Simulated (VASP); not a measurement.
# H3F in VASP: notebook, part 2 of 2

VASP 6.6.1. Earlier steps stand in the parts before.

### Step 4. Single point, PBE+D3(BJ)

Contents of INCAR:

```
SYSTEM = H3F
PREC = Accurate ; ENCUT = 520
EDIFF = 1E-6 ; ISMEAR = -1
SIGMA = 0.02 ; LREAL = Auto
LASPH = .TRUE. ; NELM = 100
ALGO = Normal ; ISIF = 2
LWAVE = .FALSE. ; LCHARG = .FALSE.
GGA = PE ; IVDW = 12
NBANDS = 48
```

Contents of KPOINTS:

```
regular mesh
0
G
  1 1 1
  0 0 0
```

Contents of POSCAR:

```
H3F
1.0
    6.7474610000      0.0000000000      0.0000000000
    0.0000000000      6.7474610000      0.0000000000
    0.0000000000      0.0000000000      6.7474610000
F H
6 18
Direct
    0.5867243990      0.3331475351      0.4011434820
    0.8775300813      0.4004765644      0.6247090572
    0.4430555434      0.5117332282      0.9754483946
    0.7833909674      0.9067262486      0.4850713476
    0.1586670897      0.6462282627      0.7372699153
    0.1584596043      0.9928623522      0.3826624563
    0.5763649468      0.4265900907      0.3028991201
    0.7542985428      0.3728513585      0.5543566684
    0.3351038265      0.5641974070      0.9183157932
    0.9061927146      0.9580196166      0.4571200930
    0.0538128342      0.5681840918      0.6907338923
    0.2757185258      0.9587902768      0.4515328062
    0.7937207788      0.6174767072      0.2071742245
    0.7627461648      0.6255686398      0.0977701094
    0.1321385926      0.3026471735      0.2789790115
    0.0872179921      0.3986536565      0.2614316704
    0.2480488587      0.2105384529      0.7932909875
    0.1510049484      0.1534354923      0.7813161128
    0.4074273271      0.9114391324      1.0198947426
    0.5113034370      0.9468302225      1.0054300425
    0.8193007711      1.0713511349      0.0495297416
    0.8996865636      0.9874380897      0.0373770223
    0.4167345317      0.7280368127      0.5348530358
    0.5157643742      0.7756695444      0.5279911955
```

Potentials or basis: VASP PAW PBE potentials, release 64 (F, H).

Run with:

```bash
$ cat potpaw_PBE.64/F/POTCAR potpaw_PBE.64/H/POTCAR > POTCAR
$ mpirun -np 1 vasp_gam > vasp.out
```

OUTCAR:

```text
SYSTEM = H3F
   PREC = Accurate
   ENCUT = 520
   EDIFF = 1E-6
   ISMEAR = -1
   LREAL = Auto
   LASPH = .TRUE.
   NELM = 100
   ISIF = 2
   GGA = PE
   IVDW = 12
 IVDW          = 12

 ion  position               nearest neighbor table
   1  0.587  0.333  0.401-   7 0.92
   2  0.878  0.400  0.625-   8 0.98
   3  0.443  0.512  0.975-   9 0.90
   4  0.783  0.907  0.485-  10 0.92
   5  0.159  0.646  0.737-  11 0.94
   6  0.158  0.993  0.383-  12 0.95
[... 16 lines left out ...]
  23  0.417  0.728  0.535-  24 0.74
  24  0.516  0.776  0.528-  23 0.74

  LATTYP: Found a simple cubic cell.
 ALAT       =     6.7474610000

  Lattice vectors:

 A1 = (   6.7474610000,   0.0000000000,   0.0000000000)
 A2 = (   0.0000000000,   6.7474610000,   0.0000000000)
 A3 = (   0.0000000000,   0.0000000000,   6.7474610000)

Analysis of symmetry for initial positions (statically):
=====================================================================
 Subroutine PRICEL returns:
 Original cell was already a primitive cell.

 Routine SETGRP: Setting up the symmetry group for a
[... 194 lines left out ...]

 k-point     1 :       0.0000    0.0000    0.0000
  band No.  band energies     occupation
      1     -29.4599      2.00000
      2     -28.5985      2.00000
      3     -28.4521      2.00000
      4     -28.0498      2.00000
      5     -27.8148      2.00000
      6     -27.7652      2.00000
[... 34 lines left out ...]
     41       5.0263      0.00000
     42       5.3766      0.00000
 [bands above 42 left out]

------------------------ aborting loop because EDIFF is reached ----------------------------------------

 Edisp (eV)   -0.49806

 E8    (eV) :    -0.0941

  FORCE on cell =-STRESS in cart. coord.  units (eV):
  Direction    XX          YY          ZZ          XY          YZ          ZX
  --------------------------------------------------------------------------------------
  -------------------------------------------------------------------------------------
  Total       3.48759     1.43799     0.29584     0.18515    -1.63598     0.76327
  in kB      18.18926     7.49972     1.54295     0.96563    -8.53231     3.98078
  external pressure =        9.08 kB  Pullay stress =        0.00 kB

 VOLUME and BASIS-vectors are now :
 -----------------------------------------------------------------------------
  energy-cutoff  :      520.00
  volume of cell :      307.20
      direct lattice vectors                 reciprocal lattice vectors
     6.747461000  0.000000000  0.000000000     0.148203895  0.000000000  0.000000000
     0.000000000  6.747461000  0.000000000     0.000000000  0.148203895  0.000000000
     0.000000000  0.000000000  6.747461000     0.000000000  0.000000000  0.148203895

 POSITION                                       TOTAL-FORCE (eV/Angst)
 -----------------------------------------------------------------------------------
      3.95890      2.24790      2.70670        -0.022164     -1.277059      1.303714
      5.92110      2.70220      4.21520        -0.240187     -0.094423      0.068526
      2.98950      3.45290      6.58180         2.759839     -1.407058      1.626653
      5.28590      6.11810      3.27300        -1.567029     -0.582248      0.424998
      1.07060      4.36040      4.97470         0.757031      0.669167      0.443905
      1.06920      6.69930      2.58200        -0.058544     -0.045468     -0.066535
[... 16 lines left out ...]
      2.81190      4.91240      3.60890        -0.389438     -0.197357      0.028724
      3.48010      5.23380      3.56260         0.283679      0.241459     -0.089039
 -----------------------------------------------------------------------------------
    total drift:                                0.003984      0.002025      0.004111

  FREE ENERGIE OF THE ION-ELECTRON SYSTEM (eV)
  ---------------------------------------------------
  free  energy   TOTEN  =       -89.8950417068 eV

  energy  without entropy=      -89.8950417068  energy(sigma->0) =      -89.89504171
```

OSZICAR:

```text
N       E                     dE             d eps       ncg     rms          rms(c)
DAV:   1     0.476876879939E+03    0.47688E+03   -0.31186E+04    96   0.112E+03
DAV:   2    -0.442926643298E+02   -0.52117E+03   -0.49962E+03   120   0.269E+02
DAV:   3    -0.955165791989E+02   -0.51224E+02   -0.50951E+02   120   0.901E+01
DAV:   4    -0.961437402253E+02   -0.62716E+00   -0.62669E+00   112   0.114E+01
DAV:   5    -0.961492574586E+02   -0.55172E-02   -0.55171E-02   120   0.105E+00    0.164E+01
DAV:   6    -0.905569984042E+02    0.55923E+01   -0.12602E+01   104   0.167E+01    0.773E+00
DAV:   7    -0.895959881031E+02    0.96101E+00   -0.74897E-01   112   0.416E+00    0.371E+00
DAV:   8    -0.893836500685E+02    0.21234E+00   -0.63935E-01   120   0.400E+00    0.589E-01
DAV:   9    -0.893939665788E+02   -0.10317E-01   -0.73102E-02   104   0.114E+00    0.417E-01
DAV:  10    -0.893984632331E+02   -0.44967E-02   -0.14662E-02   112   0.735E-01    0.254E-01
DAV:  11    -0.893970062868E+02    0.14569E-02   -0.34408E-03   112   0.431E-01    0.492E-02
DAV:  12    -0.893970000201E+02    0.62667E-05   -0.97589E-04   120   0.168E-01    0.322E-02
DAV:  13    -0.893969838384E+02    0.16182E-04   -0.63159E-05   112   0.516E-02    0.149E-02
DAV:  14    -0.893969777149E+02    0.61235E-05   -0.33950E-05   120   0.390E-02    0.615E-03
DAV:  15    -0.893969774633E+02    0.25158E-06   -0.70099E-06   112   0.175E-02
   1 F= -.89895042E+02 E0= -.89895042E+02  d E =-.752619E-11
```

Run time: 34 s. Hardware: 1 thread of Intel Xeon Platinum 8259CL at 2.50GHz (Skylake/Cascade Lake), shared host; peak memory 0.3 GiB.

Results:

```
Free energy                : -89.8950 eV
Pressure                   : 0.9 GPa
Largest force              : 3.499 eV/Å
Dispersion energy per atom : -0.021 eV
```

Forces in eV/Å, atoms in the order of the input:
```
F   -0.022 -1.277  1.304
F   -0.240 -0.094  0.069
F    2.760 -1.407  1.627
F   -1.567 -0.582  0.425
F    0.757  0.669  0.444
F   -0.059 -0.045 -0.067
H   -0.181  1.275 -1.483
H    0.465  0.233  0.072
H   -2.763  1.274 -1.617
H    1.811  0.610 -0.403
H   -1.007 -0.758 -0.374
H    0.063 -0.148  0.102
H   -0.054  0.110 -0.524
H    0.091 -0.120  0.565
H    0.386 -0.754  0.120
H   -0.370  0.907 -0.183
H   -0.335 -0.255 -0.035
H    0.356  0.225  0.037
H   -0.069  0.033  0.021
H    0.047  0.020 -0.006
H    0.826 -0.811 -0.133
H   -0.791  0.852  0.099
H   -0.389 -0.197  0.029
H    0.284  0.241 -0.089
```

Levels at points of the mesh, in eV from the Fermi level:
```tsv
k point	band 26	band 27	band 28	band 29	band 30	band 31	band 32	band 33	band 34	band 35
(0.00, 0.00, 0.00)	-0.81	-0.74	-0.62	-0.61	-0.51	8.09	8.40	8.80	9.17	9.53
```

Caveat: the k points lie up to 0.93 Å⁻¹ apart, too coarse for converged energies, forces and pressures; the atoms stand as in a frame of molecular dynamics.

### Step 5. Molecular dynamics, PBE+D3(BJ)

Contents of INCAR:

```
  PREC = Accurate
  ENCUT = 520
  EDIFF = 1E-5
  ISMEAR = -1
  SIGMA = 0.02
  LREAL = Auto
  LASPH = True
  NELM = 60
  ALGO = Normal
  ISIF = 2
  LWAVE = False
  LCHARG = True
  GGA = PE
  IVDW = 12
  IBRION = 0
  NSW = 40
  POTIM = 0.5
  TEBEG = 250.0
  TEEND = 250.0
  ISYM = 0
  NELMIN = 4
  RANDOM_SEED = 939806 0 0
  MDALGO = 2
  SMASS = 0
```

Contents of KPOINTS:

```
Automatic mesh
0
Gamma
  1 1 1
```

Contents of POSCAR:

```
H3F
1.0
    6.7474610000      0.0000000000      0.0000000000
    0.0000000000      6.7474610000      0.0000000000
    0.0000000000      0.0000000000      6.7474610000
F H
6 18
Direct
    0.6303433400      0.4002071400      0.3962172200
    0.8261683400      0.4114862000      0.7180612000
    0.4221937700      0.4708540300      0.9745914400
    0.8054650100      0.8773469700      0.4913254900
    0.1647335100      0.6279441800      0.7000912100
    0.1348623800      0.9545105500      0.3653151100
    0.6311251400      0.5019729500      0.3046144600
    0.7578453000      0.4186754400      0.5894859400
    0.3177641900      0.5301346600      0.8851818900
    0.9255777600      0.9337789000      0.4436083300
    0.0351762700      0.5656505200      0.7282295300
    0.2469311100      0.8660375300      0.3877158800
    0.8078708200      0.7486114400      0.0923909500
    0.7611146200      0.6502814600      0.0835856100
    0.1397980700      0.5319672000      0.3476803100
    0.1555528200      0.5850748500      0.2514997900
    0.2215138400      0.0855583300      0.8046437800
    0.1353193000      0.0772731100      0.7309128100
    0.5866475500      0.9944398000      0.7734549500
    0.6700243900      1.0560079200      0.8182267900
    0.8304434300      1.2126962900      0.0330068700
    0.9358320600      1.2270773500      0.0714373400
    0.4247204900      0.7258538900      0.4317133400
    0.5167811200      0.7870018000      0.4520413800
```

Potentials or basis: VASP PAW PBE potentials, release 64 (F, H).

Run with:

```bash
$ cat potpaw_PBE.64/F/POTCAR potpaw_PBE.64/H/POTCAR > POTCAR
$ mpirun -np 1 vasp_gam > vasp.out
```

OUTCAR:

```text
PREC = Accurate
   ENCUT = 520
   EDIFF = 1E-5
   ISMEAR = -1
   LREAL = Auto
   LASPH = True
   NELM = 60
   ISIF = 2
   GGA = PE
   IVDW = 12
   IBRION = 0
   NSW = 40
   POTIM = 0.5
   TEBEG = 250.0
   ISYM = 0
   NELMIN = 4
 IVDW          = 12

 ion  position               nearest neighbor table
   1  0.630  0.400  0.396-   7 0.92
   2  0.826  0.411  0.718-   8 0.98
   3  0.422  0.471  0.975-   9 1.01
   4  0.805  0.877  0.491-  10 0.95
   5  0.165  0.628  0.700-  11 0.99
   6  0.135  0.955  0.365-  12 0.98
[... 16 lines left out ...]
  23  0.425  0.726  0.432-  24 0.76
  24  0.517  0.787  0.452-  23 0.76

IMPORTANT INFORMATION: All symmetrisations will be switched off!
NOSYMM: (Re-)initialisation of all symmetry stuff for point group C_1.

----------------------------------------------------------------------------------------

                                     Primitive cell

  volume of cell :     307.2000

  direct lattice vectors                    reciprocal lattice vectors
     6.747461000  0.000000000  0.000000000     0.148203895  0.000000000  0.000000000
     0.000000000  6.747461000  0.000000000     0.000000000  0.148203895  0.000000000
     0.000000000  0.000000000  6.747461000     0.000000000  0.000000000  0.148203895

  length of vectors
     6.747461000  6.747461000  6.747461000     0.148203895  0.148203895  0.148203895

  position of ions in fractional coordinates (direct lattice)
     0.630343340  0.400207140  0.396217220
     0.826168340  0.411486200  0.718061200
     0.422193770  0.470854030  0.974591440
     0.805465010  0.877346970  0.491325490
     0.164733510  0.627944180  0.700091210
     0.134862380  0.954510550  0.365315110
[... 16 lines left out ...]
     0.424720490  0.725853890  0.431713340
     0.516781120  0.787001800  0.452041380

  ion indices of the primitive-cell ions
   primitive index   ion index
                 1           1
                 2           2
                 3           3
[... 89 lines left out ...]
     AMIX_MAG =   1.60;   BMIX_MAG =  1.00
  volume/ion in A,a.u.               =      12.80        86.38
  Fermi-wavevector in a.u.,A,eV,Ry     =   0.949842  1.794942 12.275183  0.902200
  Thomas-Fermi vector in A             =   2.078163
   LORBIT       =      0    0 simple, 1 ext, 2 COOP (PROOUT), +10 PAW based schemes
   GGA     = PE    functional components
   LHFCALC =     F    Hartree Fock is set to
   AEXX    =    0.0000 exact exchange contribution
   IVDW    =    12    specifies the selected vdW correction
   LEPSILON=     F    determine dielectric tensor
   LRPA    =     F    only Hartree local field effects (RPA)
 molecular dynamics for ions
 non-spin polarized calculation
  energy-cutoff  :      520.00
  volume of cell :      307.20
 maximum number of plane-waves:      4145
 NGX is ok and might be reduce to    50

--------------------------------------- Ionic step        1  -------------------------------------------

 number of electron      60.0000008 magnetization

 Free energy of the ion-electron system (eV)
  ---------------------------------------------------
  ext. energy  EPLUGINS =         0.00000000
  ---------------------------------------------------
  free energy    TOTEN  =       -89.35047051 eV

  energy without entropy =      -89.35047051  energy(sigma->0) =      -89.35047051

------------------------ aborting loop because EDIFF is reached ----------------------------------------

 Edisp (eV)   -0.50583

 E8    (eV) :    -0.0963
[... 197 lines left out ...]
  ENERGY OF THE ELECTRON-ION-THERMOSTAT SYSTEM (eV)
  ---------------------------------------------------
% ion-electron   TOTEN  =       -89.851150  see above
  kinetic energy EKIN   =         0.739024
  kin. lattice  EKIN_LAT=         0.000000  (temperature  248.58 K)
  nose potential ES     =         0.000235
  nose kinetic   EPS    =         0.000001
  ---------------------------------------------------
  total energy   ETOTAL =       -89.111890 eV

[... ionic steps 4 to 37 ...]

--------------------------------------- Ionic step       38  -------------------------------------------

 number of electron      60.0000001 magnetization

------------------------ aborting loop because EDIFF is reached ----------------------------------------
[... 139 lines left out ...]
--------------------------------------- Ionic step       40  -------------------------------------------

 number of electron      60.0000001 magnetization

 Free energy of the ion-electron system (eV)
  ---------------------------------------------------
  ext. energy  EPLUGINS =         0.00000000
  ---------------------------------------------------
  free energy    TOTEN  =       -89.25901857 eV

  energy without entropy =      -89.25901857  energy(sigma->0) =      -89.25901857

 E-fermi :  -6.4599     XC(G=0):  -5.8290

 val. band max:       -6.9783486904   @ k =   0.0000   0.0000   0.0000
 cond. band min:       0.9848192838   @ k =   0.0000   0.0000   0.0000
 fundamental gap:      7.9631679742
 Fermi energy:        -6.4598979211

 k-point     1 :       0.0000    0.0000    0.0000
  band No.  band energies     occupation
      1     -29.6757      2.00000
      2     -28.8786      2.00000
      3     -28.0993      2.00000
      4     -27.7530      2.00000
      5     -27.4263      2.00000
      6     -27.2304      2.00000
[... 34 lines left out ...]
     41       4.7067      0.00000
     42       5.1359      0.00000
 [bands above 42 left out]

------------------------ aborting loop because EDIFF is reached ----------------------------------------

 Edisp (eV)   -0.51086

 E8    (eV) :    -0.0979
[... 53 lines left out ...]
  ENERGY OF THE ELECTRON-ION-THERMOSTAT SYSTEM (eV)
  ---------------------------------------------------
% ion-electron   TOTEN  =       -89.769875  see above
  kinetic energy EKIN   =         1.050775
  kin. lattice  EKIN_LAT=         0.000000  (temperature  353.44 K)
  nose potential ES     =        -0.400156
  nose kinetic   EPS    =         0.000478
  ---------------------------------------------------
  total energy   ETOTAL =       -89.118778 eV
```

CONTCAR:

```text
H3F
   1.00000000000000
     6.7474610000000004    0.0000000000000000    0.0000000000000000
     0.0000000000000000    6.7474610000000004    0.0000000000000000
     0.0000000000000000    0.0000000000000000    6.7474610000000004
  F               H
     6    18
Direct
     0.6364009119547703    0.4108648346479339    0.4091107424563133
     0.8235356959042599    0.4142491045590677    0.7046546833020370
     0.4232389874281494    0.4761077671594368    0.9667120575841771
     0.8059680746390153    0.8614184571137189    0.4884686665252666
     0.1480629120775231    0.6298413932279529    0.7103153589733072
     0.1484457689027582    0.9480108602144056    0.3646448008383046
[... 16 lines left out ...]
     0.4664642097731347    0.7002659675940169    0.4265560248177268
     0.4589036457729864    0.7985875836772938    0.4788820364422899

  0.33152310E-03  0.31817512E-02  0.29619818E-02
  0.17324163E-02  0.32070594E-02 -0.30465982E-02
 -0.24239286E-03  0.28057264E-02 -0.54471776E-02
  0.10602443E-04 -0.81133687E-02 -0.86101156E-03
 -0.69930607E-02  0.10941544E-02  0.45141502E-02
  0.74692670E-02 -0.40743665E-02  0.51178304E-03
[... 16 lines left out ...]
 -0.10875141E-01 -0.43043547E-02  0.16919020E-02
 -0.19506784E-01  0.20042691E-01  0.13010316E-01

           1
  0.500000000000000
 -0.26943891E+00  0.23253669E-02 -0.28165302E-02 -0.26919333E+00
  0.63642548E+00  0.41110061E+00  0.40933023E+00
  0.82366407E+00  0.41448675E+00  0.70442892E+00
  0.42322103E+00  0.47631568E+00  0.96630841E+00
  0.80596886E+00  0.86081724E+00  0.48840486E+00
  0.14754471E+00  0.62992247E+00  0.71064987E+00
  0.14899926E+00  0.94770894E+00  0.36468272E+00
[... 64 lines left out ...]
  0.00000000E+00  0.00000000E+00  0.00000000E+00
  0.00000000E+00  0.00000000E+00  0.00000000E+00
```

It took 8.2 min on 1 thread of Intel Xeon Platinum 8259CL at 2.50GHz (Skylake/Cascade Lake), shared host; peak memory 0.37 GiB.

Results:

```
Dispersion energy per atom : -0.021 eV
```

Step by step:
| step | potential energy change (eV) | largest force (eV/Å) | pressure (GPa) | volume (Å³) | temperature (K) |
| --- | --- | --- | --- | --- | --- |
| 1 | 0.0000 | 2.2219 | -0.83 | 307.20 | 251 |
| 2 | 0.0004 | 1.9478 | -0.62 | 307.20 | 250 |
| 3 | 0.0052 | 1.8177 | -0.39 | 307.20 | 249 |
| 4 | 0.0019 | 2.0027 | -0.18 | 307.20 | 250 |
| 5 | -0.0143 | 1.9513 | 0.00 | 307.20 | 255 |
| 6 | -0.0335 | 1.8652 | 0.12 | 307.20 | 261 |
| 7 | -0.0409 | 1.8152 | 0.18 | 307.20 | 262 |
| 8 | -0.0313 | 2.4650 | 0.20 | 307.20 | 258 |
| 9 | -0.0131 | 2.7126 | 0.16 | 307.20 | 251 |
| 10 | 0.0025 | 2.4743 | 0.07 | 307.20 | 245 |
| 11 | 0.0108 | 1.8293 | -0.05 | 307.20 | 241 |
| 12 | 0.0148 | 1.6142 | -0.19 | 307.20 | 239 |
| 13 | 0.0174 | 1.6440 | -0.32 | 307.20 | 237 |
| 14 | 0.0187 | 1.9220 | -0.41 | 307.20 | 236 |
| 15 | 0.0188 | 1.9211 | -0.46 | 307.20 | 236 |
| 16 | 0.0223 | 1.8859 | -0.46 | 307.20 | 235 |
| 17 | 0.0367 | 2.1459 | -0.41 | 307.20 | 231 |
| 18 | 0.0634 | 2.2409 | -0.33 | 307.20 | 223 |
| 19 | 0.0920 | 2.1751 | -0.23 | 307.20 | 215 |
| 20 | 0.1052 | 1.9468 | -0.15 | 307.20 | 213 |
| 21 | 0.0948 | 1.5888 | -0.10 | 307.20 | 219 |
| 22 | 0.0731 | 1.5544 | -0.07 | 307.20 | 229 |
| 23 | 0.0646 | 1.7712 | -0.04 | 307.20 | 236 |
| 24 | 0.0882 | 1.8717 | 0.00 | 307.20 | 232 |
| 25 | 0.1427 | 1.8624 | 0.05 | 307.20 | 219 |
| 26 | 0.2058 | 2.5270 | 0.10 | 307.20 | 204 |
| 27 | 0.2468 | 2.8973 | 0.11 | 307.20 | 196 |
| 28 | 0.2463 | 2.7506 | 0.08 | 307.20 | 203 |
| 29 | 0.2085 | 2.1283 | 0.01 | 307.20 | 223 |
| 30 | 0.1580 | 1.4156 | -0.05 | 307.20 | 249 |
| 31 | 0.1241 | 1.1933 | -0.06 | 307.20 | 271 |
| 32 | 0.1269 | 1.7684 | -0.01 | 307.20 | 280 |
| 33 | 0.1699 | 2.2422 | 0.10 | 307.20 | 276 |
| 34 | 0.2363 | 2.3933 | 0.23 | 307.20 | 263 |
| 35 | 0.2926 | 2.2341 | 0.32 | 307.20 | 253 |
| 36 | 0.3043 | 2.3446 | 0.31 | 307.20 | 257 |
| 37 | 0.2590 | 2.2722 | 0.20 | 307.20 | 279 |
| 38 | 0.1796 | 2.0130 | 0.04 | 307.20 | 313 |
| 39 | 0.1101 | 1.5570 | -0.13 | 307.20 | 342 |
| 40 | 0.0864 | 1.2497 | -0.26 | 307.20 | 353 |

Caveat: the k points lie up to 0.93 Å⁻¹ apart, too coarse for converged energies, forces and pressures.

### Step 6. Summary

```csv
task,cell,pressure (GPa),largest force (eV/Å)
single point,"as given, atomic positions A",0.7,2.86
single point,"as given, atomic positions B",0.2,3.03
single point,"as given, atomic positions C",0.9,3.50
molecular dynamics,"as given, atomic positions D",-,-
```

Alike in all rows: level PBE+D3(BJ); potentials or basis VASP PAW PBE potentials, release 64 (F, H); no spin polarisation; k mesh 1 × 1 × 1; cutoff (eV) 520; smearing fermi-dirac 0.02 eV.

Caveats: all runs use coarse meshes; the atoms stand as in a frame of molecular dynamics (at least some runs).

Total energies depend on the potentials used, so only differences within one code and one set of settings carry meaning.
